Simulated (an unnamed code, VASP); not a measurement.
## Two plane-wave programs on GaSb

INCAR

```
ALGO     = Normal         # electronic algorithm
EDIFF    = 1E-7           # SCF threshold, eV
ENCUT    = 520            # plane-wave cutoff, eV
GGA      = PS             # functional
ISIF     = 2              # what is computed and relaxed
ISMEAR   = 0              # smearing method
LASPH    = True           # aspherical terms in the spheres
LCHARG   = False          # write CHGCAR
LREAL    = False          # projectors in reciprocal space
LWAVE    = False          # write WAVECAR
NBANDS   = 16             # bands
NELM     = 80             # most SCF steps
PREC     = Accurate       # precision mode
SIGMA    = 0.02           # smearing width, eV
```

File KPOINTS:

```
k-points
0
Gamma
  3 3 3
```

The input POSCAR:

```
GaSb
1.0
   -0.0043400000      3.0685300000      3.0725500000
    3.0814400000      0.0152100000      3.0530000000
    3.0687600000      3.0363000000      0.0278900000
Ga Sb
1 1
Direct
    1.0009772811      0.0045909618      0.9943218132
    0.2385500000      0.2593200000      0.2509600000
```

Input for the unnamed code:

```yaml
crystal:
  lattice:
    - [-0.00434, 3.06853, 3.07255]
    - [3.08144, 0.01521, 3.053]
    - [3.06876, 3.0363, 0.02789]
  atoms:
    - { symbol: Ga, position: [1.0009772811476747, 0.004590961755108772, 0.9943218132436289] }
    - { symbol: Sb, position: [0.23855, 0.25932, 0.25096] }
basis:
  ecutwfc: 540.0
  xc_grid: 2
kpoints:
  mp_grid:
    grid: [3, 3, 3]
hamiltonian:
  xc: pbesol
scf:
  convergence:
    dr2_threshold: 1.0e-09
  occupations:
    method: gaussian
    width: 0.02
output:
  forces: true
  stress: true
```

Alike in both runs: task single point; functional PBEsol; k mesh 3 × 3 × 3; occupations gaussian, width 0.02 eV; no spin polarisation.

|  | VASP | unnamed code |
| --- | --- | --- |
| version | VASP 6.6.1 | unnamed code |
| potentials or method | VASP PAW PBE potentials, release 64 (Ga_d, Sb), cutoff 520 eV | plane waves, PAW |
| valence electrons in the cell | 18 | 28 |

The unnamed code gave:

| Item | Value |
| --- | --- |
| pressure (GPa) | 2.3 |
| traceless stress, the component that is largest in VASP (GPa) | -1.51 |
| rms of the force components (eV/Å) | 0.146 |

Which values does VASP return?

Pressure (GPa): 2.5; traceless stress, the component that is largest in VASP (GPa): -1.52; rms of the force components (eV/Å): 0.149.

VASP's potentials were made for PBE, not for PBEsol. Atom by atom the forces differ by 0.003 eV/Å (rms over components). The functional is the same, so the differences come from potentials, cutoffs and numerics. VASP's potentials hold 18 valence electrons a cell and the unnamed code's 28, so a difference there can come from the potentials and not from the codes. The unnamed code's warnings: stress scf threshold loose.

The k mesh is coarse, so the values compare programs but aren't converged. Neither program's run includes spin-orbit coupling.
